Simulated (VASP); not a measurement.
**K3HF4: single point with PBE**

K3HF4:

```xyz
8
Lattice="-3.1612 3.1612 3.1612 3.1612 -3.1612 3.1612 3.1612 3.1612 -3.1612" Properties=species:S:1:pos:R:3 pbc="T T T"
K     3.1612    0.0000    0.0000
K     0.0000    3.1612    0.0000
K     0.0000    0.0000    3.1612
H     0.0000    0.0000    0.0000
F    -0.9474    0.9474    0.9474
F     0.9474   -0.9474    0.9474
F     0.9474    0.9474   -0.9474
F     2.2139    2.2139    2.2139
```

The cell was generated, and may not be a known phase.

```yaml
Program: VASP 6.6.1
Task: single point
Functional: PBE
Potentials_or_basis: VASP PAW PBE potentials, release 64 (K_sv, H, F)
Cutoff: 600 eV
k_mesh: 3 × 3 × 3
Occupations: gaussian, width 0.15 eV
Spin: no spin polarisation
```

```yaml
Pressure: -0.5 GPa
Largest_force: 0.036 eV/Å
Band_gap_on_the_k_mesh: 5.22 eV
```

Forces in eV/Å, atoms in the order of the input:
```
K    0.000  0.000  0.000
K    0.000  0.000  0.000
K    0.000  0.000  0.000
H    0.000  0.000  0.000
F    0.021 -0.021 -0.021
F   -0.021  0.021 -0.021
F   -0.021 -0.021  0.021
F    0.021  0.021  0.021
```

Levels at points of the mesh, in eV from the valence-band top:
| k point | band 25 | band 26 | band 27 | band 28 | band 29 | band 30 | band 31 | band 32 |
| --- | --- | --- | --- | --- | --- | --- | --- | --- |
| (0.00, 0.00, 0.00) | -0.28 | 0.00 | 0.00 | 0.00 | 5.22 | 8.38 | 8.38 | 8.54 |

Wall time 92 s on 1 thread of Intel Xeon 8481C, with other jobs on the host, peak memory 0.32 GiB.

Caveat: the k points lie up to 0.47 Å⁻¹ apart.
